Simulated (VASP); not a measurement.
Input of a VASP 6.6.1 run:

File INCAR:

```
ALGO = Normal ; DIPOL = 0.5 0.5 0.500
EDIFF = 1E-6 ; ENCUT = 400
GGA = PE ; GGA_COMPAT = F
IDIPOL = 3 ; ISIF = 2
ISMEAR = 0 ; IVDW = 12
LASPH = T ; LCHARG = F
LDIPOL = T ; LREAL = F
LWAVE = F ; NBANDS = 11
NELM = 120 ; NELMDL = -8
PREC = Accurate ; SIGMA = 0.1
```

File KPOINTS:

```
k-points
0
Gamma
  15 15 1
```

POSCAR

```
Si
1.0
    3.6690000000      0.0000000000      0.0000000000
   -1.8345000000      3.1774472065      0.0000000000
    0.0000000000      0.0000000000     28.0000000000
Si
2
Direct
    0.3333333333      0.6666666667      0.5101964286
    0.6666666667      0.3333333333      0.4898035714
```

Potentials or basis: VASP PAW PBE potentials, release 64 (Si).

The run is started by

```bash
$ cat potpaw_PBE.64/Si/POTCAR > POTCAR
$ mpirun -np 1 vasp_std > vasp.out
```

(1) Predict the largest force.

(2) Estimate the dispersion energy per atom.

(3) What does it give for the band gap on the k mesh?

Results:

(1) 0.313 eV/Å.

(2) -0.208 eV.

(3) zero (filled and empty bands touch).

The PBE+D3(BJ) single point behind this (2 atoms in its input) took 73 s (wall time) on one MPI rank of Intel Xeon 8481C. The host was shared with other jobs, which can slow a run.
